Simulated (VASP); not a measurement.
# SiS2 (CdI2 type) (P-3m1) in VASP: single point with PBE

Aim: the single point of SiS2 (CdI2 type) with PBE.

Program: VASP 6.6.1. These are calculated values, not measurements. Logs are shortened: lines on timing, memory, paths and dates and some standing lists are left out, and cuts for length are marked.

## Step 1: The cell of the first run

Symmetry: P-3m1, No. 164, trigonal system. Conventional cell: a = 3.301 Å, b = 3.301 Å, c = 7.012 Å, α = 90.00°, β = 90.00°, γ = 120.00°. Si (site symmetry -3m) has 6 S at 2.32 Å within 3.1 Å. S (site symmetry 3m) has 3 Si at 2.32 Å within 3.1 Å.

## Step 2: Single point, PBE

Contents of INCAR:

```
PREC = Accurate ; ENCUT = 520
EDIFF = 1E-7 ; ISMEAR = -1
SIGMA = 0.03 ; LREAL = F
LASPH = T ; NELM = 100
ALGO = Normal ; ISIF = 2
LWAVE = F ; LCHARG = T
GGA = PE ; LELF = T
LVHAR = T ; NBANDS = 15
```

Contents of KPOINTS:

```
regular mesh
0
Gamma
  15 15 8
```

Contents of POSCAR:

```
SiS2
1.0
    3.3009958262      0.0000000000      0.0000000000
   -1.6504979131      2.8587462432      0.0000000000
    0.0000000000      0.0000000000      7.0122013097
Si S
1 2
Direct
    0.0000000000      0.0000000000      0.0000000000
    0.3333333333      0.6666666667      0.1887564540
    0.6666666667      0.3333333333      0.8112435460
```

Potentials or basis: VASP PAW PBE potentials, release 64 (Si, S).

The run is started by

```console
> cat potpaw_PBE.64/Si/POTCAR potpaw_PBE.64/S/POTCAR > POTCAR
> mpirun -np 1 vasp_std > vasp.out
```

OUTCAR:

```text
PREC = Accurate
   ENCUT = 520
   EDIFF = 1E-7
   ISMEAR = -1
   LREAL = F
   LASPH = T
   NELM = 100
   ISIF = 2
   GGA = PE

 ion  position               nearest neighbor table
   1  0.000  0.000  0.000-   2 2.32   3 2.32   2 2.32   3 2.32   3 2.32   2 2.32
   2  0.333  0.667  0.189-   1 2.32   1 2.32   1 2.32
   3  0.667  0.333  0.811-   1 2.32   1 2.32   1 2.32

  LATTYP: Found a hexagonal cell.
 ALAT       =     3.3009958262
 C/A-ratio  =     2.1242684568

  Lattice vectors:

 A1 = (   3.3009958262,   0.0000000000,   0.0000000000)
 A2 = (  -1.6504979131,   2.8587462432,   0.0000000000)
 A3 = (   0.0000000000,   0.0000000000,   7.0122013097)

Analysis of symmetry for initial positions (statically):
=====================================================================
 Subroutine PRICEL returns:
 Original cell was already a primitive cell.

 Routine SETGRP: Setting up the symmetry group for a
 hexagonal supercell.

 Subroutine GETGRP returns: Found 12 space group operations
 (whereof 12 operations were pure point group operations)
 out of a pool of 24 trial point group operations.

The static configuration has the point symmetry D_3d.

Analysis of symmetry for dynamics (positions and initial velocities):
=====================================================================
 Subroutine PRICEL returns:
 Original cell was already a primitive cell.

 Routine SETGRP: Setting up the symmetry group for a
 hexagonal supercell.

 Subroutine GETGRP returns: Found 12 space group operations
 (whereof 12 operations were pure point group operations)
 out of a pool of 24 trial point group operations.

The dynamic configuration has the point symmetry D_3d.

 Subroutine INISYM returns: Found 12 space group operations
 (whereof 12 operations are pure point group operations),
 and found     1 'primitive' translations

----------------------------------------------------------------------------------------

                                     Primitive cell

  volume of cell :      66.1721

  direct lattice vectors                    reciprocal lattice vectors
     3.300995826  0.000000000  0.000000000     0.302938887  0.174901848  0.000000000
    -1.650497913  2.858746243  0.000000000     0.000000000  0.349803695  0.000000000
     0.000000000  0.000000000  7.012201310     0.000000000  0.000000000  0.142608570

  length of vectors
     3.300995826  3.300995826  7.012201310     0.349803695  0.349803695  0.142608570

  position of ions in fractional coordinates (direct lattice)
     0.000000000  0.000000000  0.000000000
     0.333333333  0.666666667  0.188756454
     0.666666667  0.333333333  0.811243546

  ion indices of the primitive-cell ions
   primitive index   ion index
                 1           1
                 2           2
                 3           3

----------------------------------------------------------------------------------------

 KPOINTS: regular mesh

Automatic generation of k-mesh.
 Grid dimensions read from file:
 generate k-points for:   15   15    8

 Generating k-lattice:

  Cartesian coordinates                     Fractional coordinates (reciprocal lattice)
     0.020195926  0.011660123  0.000000000     0.066666667  0.000000000  0.000000000
     0.000000000  0.023320246  0.000000000     0.000000000  0.066666667  0.000000000
     0.000000000  0.000000000  0.017826071     0.000000000  0.000000000  0.125000000

  Length of vectors
     0.023320246  0.023320246  0.017826071

  Shift w.r.t. Gamma in fractional coordinates (k-lattice)
     0.000000000  0.000000000  0.000000000

 Subroutine IBZKPT returns following result:
 ===========================================

 Found    192 irreducible k-points:

 Following reciprocal coordinates:
            Coordinates               Weight
  0.000000  0.000000  0.000000      1.000000
  0.066667 -0.000000  0.000000      6.000000
  0.133333 -0.000000  0.000000      6.000000
  0.200000 -0.000000  0.000000      6.000000
  0.266667 -0.000000  0.000000      6.000000
  0.333333 -0.000000  0.000000      6.000000
[... 16 lines left out ...]
  0.333333  0.200000  0.000000     12.000000
  0.400000  0.200000  0.000000      6.000000
 [... further k-points ...]
   k-points           NKPTS =    192   k-points in BZ     NKDIM =    192   number of bands    NBANDS=     15
   number of dos      NEDOS =    301   number of ions     NIONS =      3
   total plane-waves  NPLWV =  42336
   dimension x,y,z NGX =    28 NGY =   28 NGZ =   54
   dimension x,y,z NGXF=    56 NGYF=   56 NGZF=  108
   ions per type =               1   2
   NGX,Y,Z   is equivalent  to a cutoff of  14.10, 14.10, 12.80 a.u.
   NGXF,Y,Z  is equivalent  to a cutoff of  28.20, 28.20, 25.60 a.u.
 SYSTEM =  unknown system
   PREC   = accura    normal or accurate (medium, high low for compatibility)
   ISTART =      0    job   : 0-new  1-cont  2-samecut
   ICHARG =      2    charge: 1-file 2-atom 10-const
   ISPIN  =      1    spin polarized calculation?
   LNONCOLLINEAR =      F non collinear calculations
   LSORBIT =      F    spin-orbit coupling
   LASPH  =      T    aspherical Exc in radial PAW
   ENCUT  =  520.0 eV  38.22 Ry    6.18 a.u.   6.14  6.14 13.04*2*pi/ulx,y,z
   NELM   =    100;   NELMIN=  2; NELMDL= -5     # of ELM steps
   EDIFF  = 0.1E-06   stopping-criterion for ELM
   LREAL  =      F    real-space projection
   EDIFFG = 0.1E-05   stopping-criterion for IOM
   NSW    =      0    number of steps for IOM
   IBRION =     -1    ionic relax: 0-MD 1-quasi-New 2-CG
   NFREE  =      0    steps in history (QN), initial steepest desc. (CG)
   ISIF   =      2    stress and relaxation
   ISYM   =      2    0-nonsym 1-usesym 2-fastsym
   POTIM  = 0.5000    time-step for ionic-motion
   TEBEG  =    0.0;   TEEND  =   0.0 temperature during run
   PSTRESS=    0.0 pullay stress
   NELECT =      16.0000    total number of electrons
   NUPDOWN=      -1.0000    fix difference up-down
   EMIN   =  10.00;   EMAX   =-10.00  energy-range for DOS
   EFERMI =   0.00;   METHOD = LEGACY
   ISMEAR =    -1;   SIGMA  =   0.03  broadening in eV -4-tet -1-fermi 0-gaus
   EFERMI_NEDOS =   21; number of points for ismear=-14 and -15
   IALGO  =     38    algorithm
   IMIX   =      4    mixing-type and parameters
     AMIX     =   0.40;   BMIX     =  1.00
     AMIX_MAG =   1.60;   BMIX_MAG =  1.00
  volume/ion in A,a.u.               =      22.06       148.85
  Fermi-wavevector in a.u.,A,eV,Ry     =   1.019897  1.927327 14.152655  1.040191
  Thomas-Fermi vector in A             =   2.153437
   LORBIT       =      0    0 simple, 1 ext, 2 COOP (PROOUT), +10 PAW based schemes
   GGA     = PE    functional components
   LHFCALC =     F    Hartree Fock is set to
   AEXX    =    0.0000 exact exchange contribution
   IVDW    =     0    specifies the selected vdW correction
   LEPSILON=     F    determine dielectric tensor
   LRPA    =     F    only Hartree local field effects (RPA)
 non-spin polarized calculation
  energy-cutoff  :      520.00
  volume of cell :       66.17
 maximum number of plane-waves:      1806
 NGX is ok and might be reduce to    28
   NGX = 13   NGY = 13   NGZ = 27

 number of electron      15.9999999 magnetization

 Free energy of the ion-electron system (eV)
  ---------------------------------------------------
  ext. energy  EPLUGINS =         0.00000000
  ---------------------------------------------------
  free energy    TOTEN  =       -15.32743636 eV

  energy without entropy =      -15.32743636  energy(sigma->0) =      -15.32743636

 E-fermi :   3.7184     XC(G=0):  -8.5870

 val. band max:        3.0214533875   @ k =   0.1333  -0.0000   0.1250
 cond. band min:       4.4362190572   @ k =   0.0000   0.4667   0.1250
 fundamental gap:      1.4147656697
 Fermi energy:         3.7183783890

 k-point     1 :       0.0000    0.0000    0.0000
  band No.  band energies     occupation
      1     -12.1596      2.00000
      2      -9.5660      2.00000
      3      -2.5005      2.00000
      4       2.1742      2.00000
      5       2.5790      2.00000
      6       2.5790      2.00000
      7       2.6387      2.00000
      8       2.6387      2.00000
      9       6.7026      0.00000
     10       7.5685      0.00000
     11       8.2300      0.00000
     12       8.2300      0.00000
     13       9.2674      0.00000
     14      11.4502      0.00000
     15      11.4502      0.00000

 k-point     2 :       0.0667   -0.0000    0.0000
  band No.  band energies     occupation
      1     -12.0939      2.00000
      2      -9.5201      2.00000
      3      -2.4670      2.00000
      4       1.8086      2.00000
      5       2.1642      2.00000
      6       2.2091      2.00000
      7       2.5563      2.00000
      8       2.9124      2.00000
      9       6.9820      0.00000
     10       7.8420      0.00000
     11       8.1865      0.00000
     12       8.3595      0.00000
     13       9.5158      0.00000
     14      11.1801      0.00000
     15      11.6236      0.00000

 k-point     3 :       0.1333   -0.0000    0.0000
  band No.  band energies     occupation
      1     -11.8982      2.00000
      2      -9.3872      2.00000
      3      -2.3878      2.00000
      4       0.6109      2.00000
      5       1.6657      2.00000
      6       1.8917      2.00000
      7       2.2553      2.00000
      8       3.0213      2.00000
      9       6.9628      0.00000
     10       8.0649      0.00000
     11       8.7249      0.00000
     12       8.9372      0.00000
     13      10.0647      0.00000
     14      10.8005      0.00000
     15      12.0802      0.00000
[... 343 lines left out ...]
 k-point    23 :       0.3333    0.2000    0.0000
  band No.  band energies     occupation
      1      -9.4407      2.00000
      2      -8.5641      2.00000
      3      -4.6248      2.00000
      4      -2.2708      2.00000
      5      -1.2625      2.00000
      6      -0.1777      2.00000
      7       1.4875      2.00000
      8       2.3156      2.00000
      9       6.0546      0.00000
     10       9.0725      0.00000
     11       9.7844      0.00000
     12      10.3165      0.00000
     13      10.6496      0.00000
     14      12.4939      0.00000
     15      12.5600      0.00000

 k-point    24 :       0.4000    0.2000    0.0000
  band No.  band energies     occupation
      1      -9.1265      2.00000
      2      -8.6883      2.00000
      3      -4.8318      2.00000
      4      -2.2437      2.00000
      5      -1.4466      2.00000
      6      -0.2618      2.00000
      7       1.6770      2.00000
      8       2.1371      2.00000
      9       5.9466      0.00000
     10       9.1218      0.00000
     11      10.0225      0.00000
     12      10.0420      0.00000
     13      10.4947      0.00000
     14      13.0212      0.00000
     15      13.2147      0.00000

 [... further k-points ...]
[... 5 lines left out ...]
  --------------------------------------------------------------------------------------
  -------------------------------------------------------------------------------------
  Total       -0.0874349     -0.0874349     -0.0683337      0.0000000      0.0000000      0.0000000
  in kB       -2.1169991     -2.1169991     -1.6545132      0.0000000      0.0000000      0.0000000
  external PRESSURE =      -1.9628372 kB  Pullay stress =       0.0000000 kB

 VOLUME and BASIS-vectors are now :
 -----------------------------------------------------------------------------
  energy-cutoff  :      520.00
  volume of cell :       66.17
      direct lattice vectors                 reciprocal lattice vectors
     3.300995826  0.000000000  0.000000000     0.302938887  0.174901848  0.000000000
    -1.650497913  2.858746243  0.000000000     0.000000000  0.349803695  0.000000000
     0.000000000  0.000000000  7.012201310     0.000000000  0.000000000  0.142608570

 POSITION                                       TOTAL-FORCE (eV/Angst)
 -----------------------------------------------------------------------------------
      0.00000      0.00000      0.00000        -0.000000      0.000000      0.000000
     -0.00000      1.90583      1.32360         0.000000     -0.000000     -0.019757
      1.65050      0.95292      5.68860        -0.000000      0.000000      0.019757
 -----------------------------------------------------------------------------------
    total drift:                               -0.000000      0.000000     -0.000000

  FREE ENERGIE OF THE ION-ELECTRON SYSTEM (eV)
  ---------------------------------------------------
  free  energy   TOTEN  =       -15.3274363627 eV

  energy  without entropy=      -15.3274363627  energy(sigma->0) =      -15.32743636
```

Wall time 2.1 min (1 thread of AMD EPYC 9R45 (Zen 5), shared host); peak memory 0.27 GiB.

Results:

```yaml
Free_energy: -15.3274 eV
Pressure: -0.2 GPa
Largest_force: 0.020 eV/Å
Band_gap_on_the_k_mesh: 1.41 eV, indirect (least direct gap 2.00 eV)
```

Forces in eV/Å, atoms in the order of the input:
```
Si   0.000  0.000  0.000
S    0.000  0.000 -0.020
S    0.000  0.000  0.020
```

Caveat: this functional lacks dispersion, which binds the layers, so the pressure and a relaxed spacing across them are unreliable. A k mesh can miss the band edges.
